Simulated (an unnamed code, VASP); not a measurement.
## One calculation of Be16H, two programs

```
CELL_PARAMETERS angstrom
-2.29000 -3.96640 0.00000
3.43500 -1.98320 0.00000
0.00000 0.00000 7.17686
ATOMIC_POSITIONS crystal
Be 0.75179 0.49890 0.99977
Be 0.49981 0.32481 0.24610
Be 0.75850 0.49466 0.50393
Be 0.50013 0.33775 0.75303
Be 0.50009 0.99550 0.99666
Be 0.24123 0.83747 0.24597
Be 0.49976 0.00882 0.50402
Be 0.24885 0.83411 0.74970
Be 0.24885 0.49882 0.99982
Be 0.00098 0.32888 0.24855
Be 0.24120 0.49560 0.50388
Be 0.00033 0.32917 0.75285
Be 0.00031 0.00298 0.99702
Be 0.75843 0.83857 0.24590
Be 0.00084 0.00346 0.50100
Be 0.75178 0.83402 0.74971
H 0.50664 0.66311 0.37317
```

Alike in both runs: functional PBE; k mesh 4 × 4 × 3; occupations fermi-dirac, width 0.1 eV; no spin polarisation.

The unnamed code relaxed the structure, and its values are those at the end. VASP's run is a single point on that final structure, the one shown.

|  | VASP | unnamed code |
| --- | --- | --- |
| version | VASP 6.6.1 | unnamed code |
| potentials or method | VASP PAW PBE potentials, release 64 (Be, H) | scalar-relativistic, plane waves, PAW |
| plane-wave cutoff (eV) | 520 | 420 |
| valence electrons in the cell | 33 | 33 |

|  | VASP | unnamed code | unnamed code less VASP |
| --- | --- | --- | --- |
| rms of the force components (eV/Å) | 0.012 | 0.012 | -0.0002 |

The k mesh is coarse, so the values compare programs but aren't converged.

Run times:

- unnamed code: 21 s of wall time on 1 thread of an Arm Neoverse V1, started by `dft run input.yaml --threads 1 --pin off --max-ram 3072MiB --backend cpu --events-out ev --progress --plain --runs-dir out`.

Each run was timed once on a host shared with other jobs, which can slow it. The unnamed code's time covers its whole relaxation, of 3 steps. The unnamed code was a development build. These times show the scale of the cost.
